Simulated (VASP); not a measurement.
Here is a VASP 6.6.1 calculation.

Contents of INCAR:

```
PREC = Accurate
ENCUT = 520
EDIFF = 1E-7
ISMEAR = 0
SIGMA = 0.1
LREAL = False
LASPH = True
NELM = 60
ALGO = Fast
ISIF = 2
LWAVE = False
LCHARG = False
GGA = PE
NBANDS = 79
KPAR = 4
```

KPOINTS

```
regular mesh
0
Gamma
  6 6 6
```

File POSCAR:

```
Sn3O4
1.0
    7.1913031934      0.0000000000      0.0000000000
    0.0000000000      5.8539110000      0.0000000000
   -0.0125185956      0.0000000000      6.1035832659
Sn O
6 8
Direct
    0.7994960000      0.4993260000      0.2414820000
    0.2005040000      0.4993260000      0.2585180000
    0.2005040000      0.5006740000      0.7585180000
    0.7994960000      0.5006740000      0.7414820000
    0.5000000000      0.0000000000      0.0000000000
    0.5000000000      0.0000000000      0.5000000000
    0.7111480000      0.2812830000      0.9912830000
    0.2888520000      0.2812830000      0.5087170000
    0.2888520000      0.7187170000      0.0087170000
    0.7111480000      0.7187170000      0.4912830000
    0.2711050000      0.2674150000      0.0078640000
    0.7288950000      0.2674150000      0.4921360000
    0.7288950000      0.7325850000      0.9921360000
    0.2711050000      0.7325850000      0.5078640000
```

Potentials or basis: VASP PAW PBE potentials, release 64 (Sn_d, O).

Run with:

```sh
$ cat potpaw_PBE.64/Sn_d/POTCAR potpaw_PBE.64/O/POTCAR > POTCAR
$ mpirun -np 4 vasp_std > vasp.out
```

Q: Estimate the pressure.

A: 0.0 GPa.

Q: Estimate the band gap on the k mesh.

A: Zero (bands 66 and 67 overlap by 0.26 eV).

Forces on the atoms (eV/Å):
```
Sn  -0.043  0.016  0.040
Sn   0.043  0.016 -0.040
Sn   0.043 -0.016 -0.040
Sn  -0.043 -0.016  0.040
Sn   0.000  0.000  0.000
Sn   0.000  0.000  0.000
O    0.025 -0.048  0.054
O   -0.025 -0.048 -0.054
O   -0.025  0.048 -0.054
O    0.025  0.048  0.054
O    0.045 -0.009 -0.041
O   -0.045 -0.009  0.041
O   -0.045  0.009  0.041
O    0.045  0.009 -0.041
```

Caveat: semilocal functionals underestimate gaps, and a narrow one can read as zero; spin-orbit coupling is left out, which moves the levels of the heavy elements.

The PBE single point behind this (14 atoms in its input) took 23 min of wall time on 4 MPI ranks of virtual AMD Turin. The host was shared, so the time is rough.
